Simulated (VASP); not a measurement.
# Si63S (a cell with a defect) in VASP: single point with PBEsol

Aim: the single point of Si63S (a cell with a defect) with PBEsol.

Everything below comes from runs of VASP 6.6.1. Logs are shortened: lines on timing, memory, paths and dates and some standing lists are left out, and cuts for length are marked.

### 1 The cell of the first run

The cell holds a defect, 64 atoms: a = 10.866 Å, b = 10.866 Å, c = 10.866 Å, α = 90.00°, β = 90.00°, γ = 90.00°.

### 2 Single point, PBEsol

INCAR reads:

```
  PREC = Accurate
  ENCUT = 520
  EDIFF = 1E-7
  ISMEAR = -1
  SIGMA = 0.05
  LREAL = Auto
  LASPH = T
  NELM = 80
  ALGO = Normal
  ISIF = 2
  LWAVE = F
  LCHARG = F
  GGA = PS
  ISYM = 0
  NBANDS = 167
```

KPOINTS reads:

```
Automatic mesh
0
Gamma
  1 1 1
  0.25 0.25 0.25
```

POSCAR reads:

```
Si63S
1.0
   10.8655790000      0.0000000000      0.0000000000
    0.0000000000     10.8655790000      0.0000000000
    0.0000000000      0.0000000000     10.8655790000
Si S
63 1
Direct
    0.0000050000      0.9997140000      0.9999680000
    0.9976930000      0.9972750000      0.4978990000
    0.9977110000      0.4976050000      0.9975540000
    0.0012280000      0.5004050000      0.5006740000
    0.4979200000      0.9972840000      0.9975680000
    0.5006480000      0.0010100000      0.5007080000
    0.5006500000      0.5004120000      0.0013010000
    0.1254080000      0.1251190000      0.1254520000
    0.1241880000      0.1239220000      0.6240140000
    0.1241810000      0.6237500000      0.1241740000
    0.1261880000      0.6260870000      0.6263760000
    0.6240570000      0.1237810000      0.1240540000
    0.6263390000      0.1260210000      0.6263590000
    0.6263270000      0.6260800000      0.1262990000
    0.6234670000      0.6233880000      0.6237070000
    0.2503380000      0.2500180000      0.9997390000
    0.2501380000      0.2498330000      0.4997370000
    0.2491560000      0.7495550000      0.0004740000
    0.2498320000      0.7520320000      0.5015450000
    0.7498200000      0.2489200000      0.0004110000
    0.7524160000      0.2494780000      0.5014580000
    0.7501610000      0.7498230000      0.9992530000
    0.7479530000      0.7476740000      0.4968770000
    0.3753330000      0.3750630000      0.1254760000
    0.3702290000      0.3702570000      0.6352060000
    0.3746060000      0.8740630000      0.1255200000
    0.3748950000      0.8767420000      0.6255730000
    0.8744400000      0.3743320000      0.1254070000
    0.8769430000      0.3746800000      0.6255250000
    0.8750940000      0.8748850000      0.1249990000
    0.8730280000      0.8727530000      0.6253270000
    0.2503480000      0.9993970000      0.2503220000
    0.2491130000      0.0002280000      0.7498870000
    0.2500900000      0.4994860000      0.2501350000
    0.2498290000      0.5012410000      0.7523050000
    0.7498030000      0.0001410000      0.2492120000
    0.7501210000      0.9989440000      0.7501110000
    0.7523340000      0.5011660000      0.2498190000
    0.7479810000      0.4965930000      0.7479980000
    0.3753710000      0.1251740000      0.3753000000
    0.3746090000      0.1252590000      0.8743640000
    0.3702010000      0.6349630000      0.3705350000
    0.3749490000      0.6252590000      0.8769680000
    0.8745040000      0.1251340000      0.3745500000
    0.8750790000      0.1247110000      0.8751220000
    0.8769260000      0.6252430000      0.3749460000
    0.8730700000      0.6250540000      0.8730430000
    0.9996910000      0.2500990000      0.2503050000
    0.0004190000      0.2488490000      0.7498310000
    0.0004120000      0.7495560000      0.2491180000
    0.9991790000      0.7498840000      0.7501440000
    0.4998060000      0.2496650000      0.2499140000
    0.5013970000      0.2497370000      0.7521420000
    0.5013910000      0.7518760000      0.2500150000
    0.4968350000      0.7478460000      0.7480890000
    0.1254340000      0.3750620000      0.3753550000
    0.1255400000      0.3742230000      0.8743640000
    0.1255100000      0.8740680000      0.3745390000
    0.1250030000      0.8748130000      0.8751260000
    0.6357920000      0.3694510000      0.3698040000
    0.6254670000      0.3747010000      0.8769220000
    0.6254630000      0.8766320000      0.3749920000
    0.6254040000      0.8727600000      0.8730730000
    0.4975430000      0.4975640000      0.4978620000
```

Potentials or basis: VASP PAW PBE potentials, release 64 (Si, S).

Launch:

```
$ cat potpaw_PBE.64/Si/POTCAR potpaw_PBE.64/S/POTCAR > POTCAR
$ mpirun -np 1 vasp_std > vasp.out
```

OUTCAR:

```text
PREC = Accurate
   ENCUT = 520
   EDIFF = 1E-7
   ISMEAR = -1
   LREAL = Auto
   LASPH = T
   NELM = 80
   ISIF = 2
   GGA = PS
   ISYM = 0

 ion  position               nearest neighbor table
   1  0.000  1.000  1.000-  59 2.35  45 2.35  30 2.35   8 2.36
   2  0.998  0.997  0.498-  58 2.35  44 2.35  31 2.36   9 2.38
   3  0.998  0.498  0.998-  28 2.35  57 2.35  47 2.36  10 2.38
   4  0.001  0.500  0.501-  29 2.35  56 2.35  46 2.35  11 2.36
   5  0.498  0.997  0.998-  26 2.35  41 2.35  63 2.36  12 2.38
   6  0.501  0.001  0.501-  40 2.35  27 2.35  62 2.35  13 2.36
[... 56 lines left out ...]
  63  0.625  0.873  0.873-  37 2.35  22 2.35   5 2.36  55 2.37
  64  0.498  0.498  0.498-  15 2.37  25 2.46  42 2.46  60 2.48

IMPORTANT INFORMATION: All symmetrisations will be switched off!
NOSYMM: (Re-)initialisation of all symmetry stuff for point group C_1.

----------------------------------------------------------------------------------------

                                     Primitive cell

  volume of cell :    1282.7990

  direct lattice vectors                    reciprocal lattice vectors
    10.865579000  0.000000000  0.000000000     0.092033752  0.000000000  0.000000000
     0.000000000 10.865579000  0.000000000     0.000000000  0.092033752  0.000000000
     0.000000000  0.000000000 10.865579000     0.000000000  0.000000000  0.092033752

  length of vectors
    10.865579000 10.865579000 10.865579000     0.092033752  0.092033752  0.092033752

  position of ions in fractional coordinates (direct lattice)
     0.000005000  0.999714000  0.999968000
     0.997693000  0.997275000  0.497899000
     0.997711000  0.497605000  0.997554000
     0.001228000  0.500405000  0.500674000
     0.497920000  0.997284000  0.997568000
     0.500648000  0.001010000  0.500708000
[... 56 lines left out ...]
     0.625404000  0.872760000  0.873073000
     0.497543000  0.497564000  0.497862000

  ion indices of the primitive-cell ions
   primitive index   ion index
                 1           1
                 2           2
                 3           3
                 4           4
                 5           5
                 6           6
[... 56 lines left out ...]
                63          63
                64          64

----------------------------------------------------------------------------------------

 KPOINTS: Automatic mesh

Automatic generation of k-mesh.
 Grid dimensions read from file:
 generate k-points for:    1    1    1

 Generating k-lattice:

  Cartesian coordinates                     Fractional coordinates (reciprocal lattice)
     0.092033752  0.000000000  0.000000000     1.000000000  0.000000000  0.000000000
     0.000000000  0.092033752  0.000000000     0.000000000  1.000000000  0.000000000
     0.000000000  0.000000000  0.092033752     0.000000000  0.000000000  1.000000000

  Length of vectors
     0.092033752  0.092033752  0.092033752

  Shift w.r.t. Gamma in fractional coordinates (k-lattice)
     0.250000000  0.250000000  0.250000000

 Subroutine IBZKPT returns following result:
 ===========================================

 Found      4 irreducible k-points:

 Following reciprocal coordinates:
            Coordinates               Weight
  0.250000  0.250000  0.250000      2.000000
 -0.250000  0.250000  0.250000      2.000000
 -0.250000 -0.250000  0.250000      2.000000
  0.250000 -0.250000  0.250000      2.000000
   k-points           NKPTS =      4   k-points in BZ     NKDIM =      4   number of bands    NBANDS=    167
   number of dos      NEDOS =    301   number of ions     NIONS =     64
   total plane-waves  NPLWV = 592704
   dimension x,y,z NGX =    84 NGY =   84 NGZ =   84
   dimension x,y,z NGXF=   168 NGYF=  168 NGZF=  168
   ions per type =              63   1
   NGX,Y,Z   is equivalent  to a cutoff of  12.85, 12.85, 12.85 a.u.
   NGXF,Y,Z  is equivalent  to a cutoff of  25.70, 25.70, 25.70 a.u.
 SYSTEM =  unknown system
   PREC   = accura    normal or accurate (medium, high low for compatibility)
   ISTART =      0    job   : 0-new  1-cont  2-samecut
   ICHARG =      2    charge: 1-file 2-atom 10-const
   ISPIN  =      1    spin polarized calculation?
   LNONCOLLINEAR =      F non collinear calculations
   LSORBIT =      F    spin-orbit coupling
   LASPH  =      T    aspherical Exc in radial PAW
   ENCUT  =  520.0 eV  38.22 Ry    6.18 a.u.  20.20 20.20 20.20*2*pi/ulx,y,z
   NELM   =     80;   NELMIN=  2; NELMDL= -5     # of ELM steps
   EDIFF  = 0.1E-06   stopping-criterion for ELM
   LREAL  =      T    real-space projection
   EDIFFG = 0.1E-05   stopping-criterion for IOM
   NSW    =      0    number of steps for IOM
   IBRION =     -1    ionic relax: 0-MD 1-quasi-New 2-CG
   NFREE  =      0    steps in history (QN), initial steepest desc. (CG)
   ISIF   =      2    stress and relaxation
   ISYM   =      0    0-nonsym 1-usesym 2-fastsym
   POTIM  = 0.5000    time-step for ionic-motion
   TEBEG  =    0.0;   TEEND  =   0.0 temperature during run
   PSTRESS=    0.0 pullay stress
   NELECT =     258.0000    total number of electrons
   NUPDOWN=      -1.0000    fix difference up-down
   EMIN   =  10.00;   EMAX   =-10.00  energy-range for DOS
   EFERMI =   0.00;   METHOD = LEGACY
   ISMEAR =    -1;   SIGMA  =   0.05  broadening in eV -4-tet -1-fermi 0-gaus
   EFERMI_NEDOS =   21; number of points for ismear=-14 and -15
   IALGO  =     38    algorithm
   IMIX   =      4    mixing-type and parameters
     AMIX     =   0.40;   BMIX     =  1.00
     AMIX_MAG =   1.60;   BMIX_MAG =  1.00
  volume/ion in A,a.u.               =      20.04       135.26
  Fermi-wavevector in a.u.,A,eV,Ry     =   0.959169  1.812567 12.517434  0.920005
  Thomas-Fermi vector in A             =   2.088341
   LORBIT       =      0    0 simple, 1 ext, 2 COOP (PROOUT), +10 PAW based schemes
   GGA     = PS    functional components
   LHFCALC =     F    Hartree Fock is set to
   AEXX    =    0.0000 exact exchange contribution
   IVDW    =     0    specifies the selected vdW correction
   LEPSILON=     F    determine dielectric tensor
   LRPA    =     F    only Hartree local field effects (RPA)
 non-spin polarized calculation
  energy-cutoff  :      520.00
  volume of cell :     1282.80
 maximum number of plane-waves:     34484
 NGX is ok and might be reduce to    84

 number of electron     257.9999984 magnetization

 Free energy of the ion-electron system (eV)
  ---------------------------------------------------
  ext. energy  EPLUGINS =         0.00000000
  ---------------------------------------------------
  free energy    TOTEN  =      -365.32916597 eV

  energy without entropy =     -365.29857543  energy(sigma->0) =     -365.31387070

 E-fermi :   6.3414     XC(G=0):  -9.5590

 val. band max:        6.1855323357   @ k =  -0.2500   0.2500   0.2500
 cond. band min:       6.5361548590   @ k =  -0.2500   0.2500   0.2500
 fundamental gap:      0.3506225234
 Fermi energy:         6.3413530545

 k-point     1 :       0.2500    0.2500    0.2500
  band No.  band energies     occupation
      1      -8.7069      2.00000
      2      -5.9416      2.00000
      3      -5.4851      2.00000
      4      -5.4849      2.00000
      5      -5.3036      2.00000
      6      -4.9725      2.00000
[... 133 lines left out ...]
    140       7.6260      0.00000
    141       7.6379      0.00000

 k-point     2 :      -0.2500    0.2500    0.2500
  band No.  band energies     occupation
      1      -8.7069      2.00000
      2      -5.9431      2.00000
      3      -5.4855      2.00000
      4      -5.4669      2.00000
      5      -5.3255      2.00000
      6      -4.9697      2.00000
[... 133 lines left out ...]
    140       7.6091      0.00000
    141       7.6106      0.00000

 k-point     3 :      -0.2500   -0.2500    0.2500
  band No.  band energies     occupation
      1      -8.7069      2.00000
      2      -5.9432      2.00000
      3      -5.4858      2.00000
      4      -5.4669      2.00000
      5      -5.3247      2.00000
      6      -4.9699      2.00000
[... 133 lines left out ...]
    140       7.6087      0.00000
    141       7.6103      0.00000

 k-point     4 :       0.2500   -0.2500    0.2500
  band No.  band energies     occupation
      1      -8.7069      2.00000
      2      -5.9432      2.00000
      3      -5.4857      2.00000
      4      -5.4669      2.00000
      5      -5.3248      2.00000
      6      -4.9699      2.00000
[... 133 lines left out ...]
    140       7.6086      0.00000
    141       7.6104      0.00000
 [bands above 141 left out]

------------------------ aborting loop because EDIFF is reached ----------------------------------------

  FORCE on cell =-STRESS in cart. coord.  units (eV):
  Direction    XX          YY          ZZ          XY          YZ          ZX
  --------------------------------------------------------------------------------------
  -------------------------------------------------------------------------------------
  Total       -0.2771546     -0.2687884     -0.2842793     -2.2713404     -2.1699460     -2.2586675
  in kB       -0.3461578     -0.3357086     -0.3550563     -2.8368357     -2.7101972     -2.8210077
  external PRESSURE =      -0.3456409 kB  Pullay stress =       0.0000000 kB

 VOLUME and BASIS-vectors are now :
 -----------------------------------------------------------------------------
  energy-cutoff  :      520.00
  volume of cell :     1282.80
      direct lattice vectors                 reciprocal lattice vectors
    10.865579000  0.000000000  0.000000000     0.092033752  0.000000000  0.000000000
     0.000000000 10.865579000  0.000000000     0.000000000  0.092033752  0.000000000
     0.000000000  0.000000000 10.865579000     0.000000000  0.000000000  0.092033752

 POSITION                                       TOTAL-FORCE (eV/Angst)
 -----------------------------------------------------------------------------------
      0.00005     10.86247     10.86523         0.052412      0.050458      0.057233
     10.84051     10.83597      5.40996         0.109901      0.110943      0.193033
     10.84071      5.40677     10.83900         0.108545      0.193378      0.110225
      0.01334      5.43719      5.44011         0.047752      0.042542      0.043107
      5.41019     10.83607     10.83915         0.192348      0.110067      0.109012
      5.43983      0.01097      5.44048         0.044043      0.045612      0.041461
[... 56 lines left out ...]
      6.79538      9.48304      9.48644        -0.133970     -0.060888     -0.062650
      5.40609      5.40632      5.40956         0.066471      0.049660      0.049915
 -----------------------------------------------------------------------------------
    total drift:                               -0.021841     -0.026999     -0.025292

  FREE ENERGIE OF THE ION-ELECTRON SYSTEM (eV)
  ---------------------------------------------------
  free  energy   TOTEN  =      -365.3291659662 eV

  energy  without entropy=     -365.2985754301  energy(sigma->0) =     -365.31387070
```

Wall time 47 min (1 thread of AMD EPYC (Zen 3), shared host); peak memory 1.3 GiB.

What came out:

- Free energy: -365.3292 eV
- Pressure: 0.0 GPa
- Largest force: 0.423 eV/Å
- Band gap on the k mesh: 0.35 eV

Forces on the atoms (eV/Å):
```
Si   0.052  0.050  0.057
Si   0.110  0.111  0.193
Si   0.109  0.193  0.110
Si   0.048  0.043  0.043
Si   0.192  0.110  0.109
Si   0.044  0.046  0.041
Si   0.044  0.043  0.043
Si  -0.021 -0.020 -0.024
Si  -0.046 -0.045 -0.072
Si  -0.044 -0.073 -0.044
Si  -0.064 -0.046 -0.046
Si  -0.069 -0.042 -0.042
Si  -0.046 -0.064 -0.048
Si  -0.046 -0.048 -0.063
Si   0.137  0.133  0.132
Si   0.022  0.017  0.080
Si   0.065  0.063  0.111
Si   0.003  0.013  0.070
Si  -0.038  0.017  0.158
Si   0.013  0.000  0.071
Si   0.018 -0.038  0.162
Si   0.005  0.005  0.066
Si   0.008  0.009  0.174
Si  -0.034 -0.033 -0.008
Si  -0.136 -0.144 -0.365
Si  -0.109 -0.021 -0.041
Si  -0.020 -0.024 -0.018
Si  -0.022 -0.109 -0.041
Si  -0.026 -0.021 -0.017
Si  -0.024 -0.025 -0.034
Si  -0.063 -0.059 -0.135
Si   0.018  0.081  0.019
Si   0.002  0.071  0.013
Si   0.065  0.112  0.067
Si  -0.036  0.159  0.015
Si   0.012  0.072 -0.002
Si   0.005  0.068  0.006
Si   0.018  0.162 -0.040
Si   0.008  0.174  0.010
Si  -0.036 -0.007 -0.034
Si  -0.105 -0.043 -0.019
Si  -0.134 -0.366 -0.144
Si  -0.021 -0.016 -0.024
Si  -0.020 -0.044 -0.104
Si  -0.022 -0.031 -0.027
Si  -0.025 -0.017 -0.021
Si  -0.063 -0.135 -0.061
Si   0.080  0.014  0.020
Si   0.070  0.005  0.013
Si   0.071  0.013  0.004
Si   0.066  0.004  0.007
Si   0.111  0.060  0.065
Si   0.157 -0.036  0.019
Si   0.157  0.018 -0.036
Si   0.170  0.007  0.008
Si  -0.009 -0.033 -0.035
Si  -0.042 -0.108 -0.022
Si  -0.041 -0.022 -0.108
Si  -0.035 -0.020 -0.025
Si  -0.382 -0.127 -0.129
Si  -0.016 -0.021 -0.023
Si  -0.017 -0.022 -0.021
Si  -0.134 -0.061 -0.063
S    0.066  0.050  0.050
```

Stress tensor (GPa, compression positive):
```
-0.03 -0.28 -0.28
-0.28 -0.03 -0.27
-0.28 -0.27 -0.04
```

Caveat: the PAW data sets were made with another functional, which shifts forces and pressure a little.
